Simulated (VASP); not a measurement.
# Si16C15N (a cell with a defect) in VASP: single point with LDA

Aim: the single point of Si16C15N (a cell with a defect) with LDA.

Program: VASP 6.6.1. These are calculated values, not measurements. Logs are shortened: lines on timing, memory, paths and dates and some standing lists are left out, and cuts for length are marked.

## (1) The cell of the first run

The cell holds a defect, 32 atoms: a = 6.117 Å, b = 6.117 Å, c = 10.012 Å, α = 90.00°, β = 90.00°, γ = 120.00°.

## (2) Single point, LDA

INCAR reads:

```
ALGO = Normal ; EDIFF = 1E-6
ENCUT = 520 ; ISIF = 2
ISMEAR = 0 ; LASPH = True
LCHARG = False ; LREAL = Auto
LWAVE = False ; NBANDS = 86
NELECT = 128.0 ; NELM = 100
PREC = Accurate ; SIGMA = 0.01
```

KPOINTS reads:

```
k-points
0
Gamma
  2 2 2
```

POSCAR reads:

```
Si16C15N
1.0
    6.1168435970     -0.0000000057      0.0000000000
   -3.0584217935      5.2973419489      0.0000000000
    0.0000000000      0.0000000000     10.0121483264
Si N C
16 1 15
Direct
    0.3325544151      0.1665004288      0.9406321350
    0.3311191755      0.6657806196      0.9383423038
    0.8333060195      0.1679936660      0.9383822176
    0.8333092733      0.6657843967      0.9383877654
    0.1655332110      0.3335476085      0.4366446812
    0.1655095172      0.8325384085      0.4366547728
    0.6664783226      0.3334780803      0.4366726567
    0.6658733464      0.8332360623      0.4381729740
   -0.0008214253      0.4998513823      0.6853791583
   -0.0054424765     -0.0024366299      0.6863680116
    0.5015793493      0.5045914518      0.6863878451
    0.5014532070     -0.0024215600      0.6864222510
    0.0002404000      0.0004034938      0.1878355763
   -0.0007875976      0.4998665237      0.1881428624
    0.4986804394      0.0003314698      0.1878058141
    0.4987460111      0.4988486375      0.1878186046
    0.3325632708      0.1664766990      0.7495417072
    0.3310803735      0.6657968103      0.7495847141
    0.8332085267      0.1679093221      0.7496359993
    0.8332338165      0.6658463200      0.7496354482
    0.1660298117      0.3330982441      0.2490120596
    0.1659746215      0.8334464851      0.2490089490
    0.6656331082      0.3330355152      0.2490139897
    0.6658979410      0.8332024832      0.2489383796
    0.4980699305      0.4976053697      0.5012899520
    0.4980078738      0.0009751680      0.5013237483
   -0.0008348647      0.4998509993      0.4992631305
    0.0015179775      0.0010538808      0.5012835073
    0.0000798959      0.0002714142     -0.0021639085
   -0.0007671342      0.4998465506      0.0001372708
    0.4987817890      0.0002529888     -0.0022176701
    0.4987914340      0.4989614662     -0.0022069584
```

Potentials or basis: VASP PAW LDA potentials, release 64 (Si, N, C).

On the command line:

```console
$ cat potpaw_LDA.64/Si/POTCAR potpaw_LDA.64/N/POTCAR potpaw_LDA.64/C/POTCAR > POTCAR
$ mpirun -np 1 vasp_std > vasp.out
```

OUTCAR:

```text
EDIFF = 1E-6
   ENCUT = 520
   ISIF = 2
   ISMEAR = 0
   LASPH = True
   LREAL = Auto
   NELECT = 128.0
   NELM = 100
   PREC = Accurate

 ion  position               nearest neighbor table
   1  0.333  0.167  0.941-  32 1.85  31 1.85  29 1.85  17 1.91  15 3.04  16 3.04  13 3.04   4 3.06
                             3 3.06   2 3.06   2 3.06   3 3.06   4 3.06  12 3.11  10 3.11  11 3.11
   2  0.331  0.666  0.938-  30 1.86  31 1.87  32 1.87  18 1.89   3 3.04   4 3.05  14 3.06   1 3.06
                             1 3.06  15 3.06  16 3.06   4 3.07   3 3.07  11 3.07  12 3.07   9 3.08
   3  0.833  0.168  0.938-  30 1.86  31 1.87  29 1.87  19 1.89   4 3.04   2 3.04  14 3.06   1 3.06
                             1 3.06  13 3.06  15 3.06   2 3.07   4 3.07  10 3.07  12 3.07   9 3.08
   4  0.833  0.666  0.938-  30 1.86  29 1.87  32 1.87  20 1.89   3 3.04   2 3.05  14 3.06   1 3.06
                             1 3.06  16 3.06  13 3.06   2 3.07   3 3.07  11 3.07  10 3.08   9 3.08
   5  0.166  0.334  0.437-  27 1.87  28 1.88  25 1.88  21 1.88  14 3.05   9 3.05   6 3.05   7 3.05
                            13 3.05  16 3.05   8 3.06   8 3.06   7 3.06   6 3.06  10 3.07  11 3.07
   6  0.166  0.833  0.437-  27 1.87  28 1.88  26 1.88  22 1.88  14 3.05   9 3.05   5 3.05   7 3.05
                            13 3.05  15 3.05   8 3.06   8 3.06   7 3.06   5 3.06  10 3.07  12 3.07
   7  0.666  0.333  0.437-  27 1.87  26 1.88  25 1.88  23 1.88  14 3.05   9 3.05   5 3.05   6 3.05
                            16 3.05  15 3.05   8 3.06   8 3.06   6 3.06   5 3.06  12 3.07  11 3.07
   8  0.666  0.833  0.438-  26 1.89  25 1.89  28 1.89  24 1.89  10 3.03  11 3.03  12 3.03   7 3.06
                             6 3.06   5 3.06   5 3.06   6 3.06   7 3.06  13 3.07  15 3.07  16 3.07
   9  0.999  0.500  0.685-  27 1.86  18 1.87  20 1.87  19 1.87   7 3.05   5 3.05   6 3.05  11 3.06
[... 17 lines left out ...]
  19  0.833  0.168  0.750-  10 1.87  12 1.87   9 1.87   3 1.89
  20  0.833  0.666  0.750-  11 1.87  10 1.87   9 1.87   4 1.89
  21  0.166  0.333  0.249-  13 1.87  16 1.87  14 1.87   5 1.88
  22  0.166  0.833  0.249-  13 1.87  15 1.87  14 1.87   6 1.88
[... 8 lines left out ...]
  31  0.499  0.000  0.998-   1 1.85   2 1.87   3 1.87  15 1.90
  32  0.499  0.499  0.998-   1 1.85   4 1.87   2 1.87  16 1.90

  LATTYP: Found a hexagonal cell.
 ALAT       =     6.1168435970
 C/A-ratio  =     1.6368161402

  Lattice vectors:

 A1 = (   6.1168435970,  -0.0000000057,   0.0000000000)
 A2 = (  -3.0584217935,   5.2973419489,   0.0000000000)
 A3 = (   0.0000000000,   0.0000000000,  10.0121483264)

Analysis of symmetry for initial positions (statically):
=====================================================================
 Subroutine PRICEL returns:
 Original cell was already a primitive cell.

 Routine SETGRP: Setting up the symmetry group for a
 hexagonal supercell.

 Subroutine GETGRP returns: Found  1 space group operations
 (whereof  1 operations were pure point group operations)
 out of a pool of 24 trial point group operations.

The static configuration has the point symmetry C_1 .

Analysis of symmetry for dynamics (positions and initial velocities):
=====================================================================
 Subroutine PRICEL returns:
 Original cell was already a primitive cell.

 Routine SETGRP: Setting up the symmetry group for a
 hexagonal supercell.

 Subroutine GETGRP returns: Found  1 space group operations
 (whereof  1 operations were pure point group operations)
 out of a pool of 24 trial point group operations.

The dynamic configuration has the point symmetry C_1 .

 Subroutine INISYM returns: Found  1 space group operations
 (whereof  1 operations are pure point group operations),
 and found     1 'primitive' translations

----------------------------------------------------------------------------------------

                                     Primitive cell

  volume of cell :     324.4238

  direct lattice vectors                    reciprocal lattice vectors
     6.116843597 -0.000000006  0.000000000     0.163483010  0.094386959  0.000000000
    -3.058421793  5.297341949  0.000000000     0.000000000  0.188773919  0.000000000
     0.000000000  0.000000000 10.012148326     0.000000000  0.000000000  0.099878664

  length of vectors
     6.116843597  6.116843597 10.012148326     0.188773919  0.188773919  0.099878664

  position of ions in fractional coordinates (direct lattice)
     0.332554415  0.166500429  0.940632135
     0.331119175  0.665780620  0.938342304
     0.833306020  0.167993666  0.938382218
     0.833309273  0.665784397  0.938387765
     0.165533211  0.333547608  0.436644681
     0.165509517  0.832538408  0.436654773
[... 24 lines left out ...]
     0.498781789  0.000252989  0.997782330
     0.498791434  0.498961466  0.997793042

  ion indices of the primitive-cell ions
   primitive index   ion index
                 1           1
                 2           2
                 3           3
                 4           4
                 5           5
                 6           6
[... 24 lines left out ...]
                31          31
                32          32

----------------------------------------------------------------------------------------

 KPOINTS: k-points

Automatic generation of k-mesh.
 Grid dimensions read from file:
 generate k-points for:    2    2    2

 Generating k-lattice:

  Cartesian coordinates                     Fractional coordinates (reciprocal lattice)
     0.081741505  0.047193480  0.000000000     0.500000000  0.000000000  0.000000000
     0.000000000  0.094386960  0.000000000     0.000000000  0.500000000  0.000000000
     0.000000000  0.000000000  0.049939332     0.000000000  0.000000000  0.500000000

  Length of vectors
     0.094386960  0.094386960  0.049939332

  Shift w.r.t. Gamma in fractional coordinates (k-lattice)
     0.000000000  0.000000000  0.000000000

 Subroutine IBZKPT returns following result:
 ===========================================

 Found      8 irreducible k-points:

 Following reciprocal coordinates:
            Coordinates               Weight
  0.000000  0.000000  0.000000      1.000000
  0.500000 -0.000000  0.000000      1.000000
  0.000000  0.500000  0.000000      1.000000
  0.500000  0.500000  0.000000      1.000000
  0.000000  0.000000  0.500000      1.000000
  0.500000 -0.000000  0.500000      1.000000
  0.000000  0.500000  0.500000      1.000000
  0.500000  0.500000  0.500000      1.000000
   k-points           NKPTS =      8   k-points in BZ     NKDIM =      8   number of bands    NBANDS=     86
   number of dos      NEDOS =    301   number of ions     NIONS =     32
   total plane-waves  NPLWV = 184320
   dimension x,y,z NGX =    48 NGY =   48 NGZ =   80
   dimension x,y,z NGXF=    96 NGYF=   96 NGZF=  160
   ions per type =              16   1  15
   NGX,Y,Z   is equivalent  to a cutoff of  13.05, 13.05, 13.28 a.u.
   NGXF,Y,Z  is equivalent  to a cutoff of  26.09, 26.09, 26.57 a.u.
 SYSTEM =  unknown system
   PREC   = accura    normal or accurate (medium, high low for compatibility)
   ISTART =      0    job   : 0-new  1-cont  2-samecut
   ICHARG =      2    charge: 1-file 2-atom 10-const
   ISPIN  =      1    spin polarized calculation?
   LNONCOLLINEAR =      F non collinear calculations
   LSORBIT =      F    spin-orbit coupling
   LASPH  =      T    aspherical Exc in radial PAW
   ENCUT  =  520.0 eV  38.22 Ry    6.18 a.u.  11.37 11.37 18.62*2*pi/ulx,y,z
   NELM   =    100;   NELMIN=  2; NELMDL= -5     # of ELM steps
   EDIFF  = 0.1E-05   stopping-criterion for ELM
   LREAL  =      T    real-space projection
   EDIFFG = 0.1E-04   stopping-criterion for IOM
   NSW    =      0    number of steps for IOM
   IBRION =     -1    ionic relax: 0-MD 1-quasi-New 2-CG
   NFREE  =      0    steps in history (QN), initial steepest desc. (CG)
   ISIF   =      2    stress and relaxation
   ISYM   =      2    0-nonsym 1-usesym 2-fastsym
   POTIM  = 0.5000    time-step for ionic-motion
   TEBEG  =    0.0;   TEEND  =   0.0 temperature during run
   PSTRESS=    0.0 pullay stress
   NELECT =     128.0000    total number of electrons
   NUPDOWN=      -1.0000    fix difference up-down
   EMIN   =  10.00;   EMAX   =-10.00  energy-range for DOS
   EFERMI =   0.00;   METHOD = LEGACY
   ISMEAR =     0;   SIGMA  =   0.01  broadening in eV -4-tet -1-fermi 0-gaus
   EFERMI_NEDOS =   21; number of points for ismear=-14 and -15
   IALGO  =     38    algorithm
   IMIX   =      4    mixing-type and parameters
     AMIX     =   0.40;   BMIX     =  1.00
     AMIX_MAG =   1.60;   BMIX_MAG =  1.00
  volume/ion in A,a.u.               =      10.14        68.42
  Fermi-wavevector in a.u.,A,eV,Ry     =   1.200717  2.269026 19.615804  1.441721
  Thomas-Fermi vector in A             =   2.336545
   LORBIT       =      0    0 simple, 1 ext, 2 COOP (PROOUT), +10 PAW based schemes
   GGA     = CA    functional components
   LHFCALC =     F    Hartree Fock is set to
   AEXX    =    0.0000 exact exchange contribution
   IVDW    =     0    specifies the selected vdW correction
   LEPSILON=     F    determine dielectric tensor
   LRPA    =     F    only Hartree local field effects (RPA)
 non-spin polarized calculation
 Gauss-broadening in eV      SIGMA  =   0.01
  energy-cutoff  :      520.00
  volume of cell :      324.42
 maximum number of plane-waves:      8750
 NGX is ok and might be reduce to    48

 number of electron     127.9999995 magnetization

 Free energy of the ion-electron system (eV)
  ---------------------------------------------------
  ext. energy  EPLUGINS =         0.00000000
  ---------------------------------------------------
  free energy    TOTEN  =      -275.27025457 eV

  energy without entropy =     -275.27025457  energy(sigma->0) =     -275.27025457

 E-fermi :   8.4385     XC(G=0): -11.6066

 val. band max:        8.3867952494   @ k =   0.0000   0.0000   0.0000
 cond. band min:      10.0520107572   @ k =   0.0000   0.0000   0.0000
 fundamental gap:      1.6652155078
 Fermi energy:         8.4384660484

 k-point     1 :       0.0000    0.0000    0.0000
  band No.  band energies     occupation
      1      -8.3510      2.00000
      2      -6.6223      2.00000
      3      -5.9256      2.00000
      4      -5.2868      2.00000
      5      -3.6671      2.00000
      6      -3.6667      2.00000
[... 621 lines left out ...]
     75      13.9342      0.00000
     76      14.0076      0.00000
 [bands above 76 left out]

------------------------ aborting loop because EDIFF is reached ----------------------------------------

  FORCE on cell =-STRESS in cart. coord.  units (eV):
  Direction    XX          YY          ZZ          XY          YZ          ZX
  --------------------------------------------------------------------------------------
  -------------------------------------------------------------------------------------
  Total      -12.7484948    -12.7588486    -16.8271778      0.0010328      0.0066837      0.0046858
  in kB      -62.9588568    -63.0099896    -83.1015659      0.0051004      0.0330077      0.0231410
  external PRESSURE =     -69.6901374 kB  Pullay stress =       0.0000000 kB

 VOLUME and BASIS-vectors are now :
 -----------------------------------------------------------------------------
  energy-cutoff  :      520.00
  volume of cell :      324.42
      direct lattice vectors                 reciprocal lattice vectors
     6.116843597 -0.000000006  0.000000000     0.163483010  0.094386959  0.000000000
    -3.058421793  5.297341949  0.000000000     0.000000000  0.188773919  0.000000000
     0.000000000  0.000000000 10.012148326     0.000000000  0.000000000  0.099878664

 POSITION                                       TOTAL-FORCE (eV/Angst)
 -----------------------------------------------------------------------------------
      1.52495      0.88201      9.41775        -0.000507     -0.001171     -0.022732
     -0.01083      3.52687      9.39482         0.001037     -0.000248      0.001577
      4.58341      0.88992      9.39522         0.000545     -0.007570     -0.002457
      3.06097      3.52689      9.39528        -0.005972      0.003676     -0.003296
     -0.00759      1.76692      4.37175         0.002586      0.003073      0.008726
     -1.53386      4.41024      4.37185         0.001785     -0.001766      0.006211
[... 24 lines left out ...]
      3.05020      0.00134      9.98994         0.012783     -0.004212      0.012792
      1.52499      2.64317      9.99005         0.002973      0.015317      0.011683
 -----------------------------------------------------------------------------------
    total drift:                               -0.011125     -0.001442      0.018748

  FREE ENERGIE OF THE ION-ELECTRON SYSTEM (eV)
  ---------------------------------------------------
  free  energy   TOTEN  =      -275.2702545685 eV

  energy  without entropy=     -275.2702545685  energy(sigma->0) =     -275.27025457
```

Run time: 6.6 min. Hardware: 1 thread of Intel Xeon (Emerald Rapids), shared host; peak memory 0.41 GiB.

What came out:

```
Free energy   : -275.2703 eV
Largest force : 0.025 eV/Å
```

Forces on the atoms (eV/Å):
```
Si  -0.001 -0.001 -0.023
Si   0.001  0.000  0.002
Si   0.001 -0.008 -0.002
Si  -0.006  0.004 -0.003
Si   0.003  0.003  0.009
Si   0.002 -0.002  0.006
Si   0.003  0.003  0.005
Si   0.002 -0.002  0.002
Si  -0.003 -0.002  0.001
Si   0.003  0.000  0.008
Si  -0.001 -0.011  0.001
Si   0.006 -0.002  0.001
Si  -0.005 -0.005 -0.012
Si   0.003 -0.001 -0.009
Si   0.007 -0.001 -0.011
Si  -0.001  0.005 -0.011
N   -0.008  0.007  0.022
C   -0.003 -0.002  0.022
C    0.001  0.015  0.011
C    0.014 -0.005  0.014
C   -0.006  0.000 -0.001
C   -0.004 -0.002  0.000
C   -0.004 -0.001 -0.002
C   -0.009 -0.001  0.001
C    0.000 -0.007 -0.017
C   -0.003  0.005 -0.019
C   -0.005 -0.001  0.001
C    0.004  0.003 -0.018
C   -0.008 -0.004 -0.003
C    0.003  0.002 -0.001
C    0.013 -0.004  0.013
C    0.003  0.015  0.012
```

Caveat: the k points lie up to 0.59 Å⁻¹ apart; the cell carries a net charge on a neutralising background, which shifts energy and pressure; the cell is charged against a uniform background, so pressure and absolute levels hang on convention.
